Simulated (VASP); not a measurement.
Zr, 2 atoms in the cell. It takes space group P6_3/mmc (No. 194, hexagonal). The conventional cell has a = 3.261 Å, b = 3.261 Å, c = 5.200 Å, α = 90.00°, β = 90.00°, γ = 120.00°. Zr (site symmetry -6m2) has 12 Zr at 3.21 to 3.26 Å within 4.2 Å. 

| Item | Value |
| --- | --- |
| Program | VASP 6.6.1 |
| Task | single point |
| Functional | RPBE |
| Potentials or basis | VASP PAW PBE potentials, release 64 (Zr_sv) |
| Cutoff | 520 eV |
| k mesh | 18 × 18 × 10 |
| Occupations | fermi-dirac, width 0.05 eV |
| Spin | collinear spin |
| Starting moments | [1.0, 1.0] μB |
| Dipole correction | no |
| Further INCAR settings | ALGO = Normal; EDIFF = 1e-06; NBANDS = 23 |

Potentials or basis: VASP PAW PBE potentials, release 64 (Zr_sv).

Run with:

```console
$ cat potpaw_PBE.64/Zr_sv/POTCAR > POTCAR
$ mpirun -np 1 vasp_std > vasp.out
```

Hardware: 1 thread of Intel(R) Xeon(R) Processor (Emerald Rapids) (shared host).

Problem. How long does it take, and how much memory?

Solution. It took 3.6 min on 1 thread of Intel(R) Xeon(R) Processor (Emerald Rapids), with other jobs on the host, peak memory 0.42 GiB. Counts: scf iterations 14, k points 222.
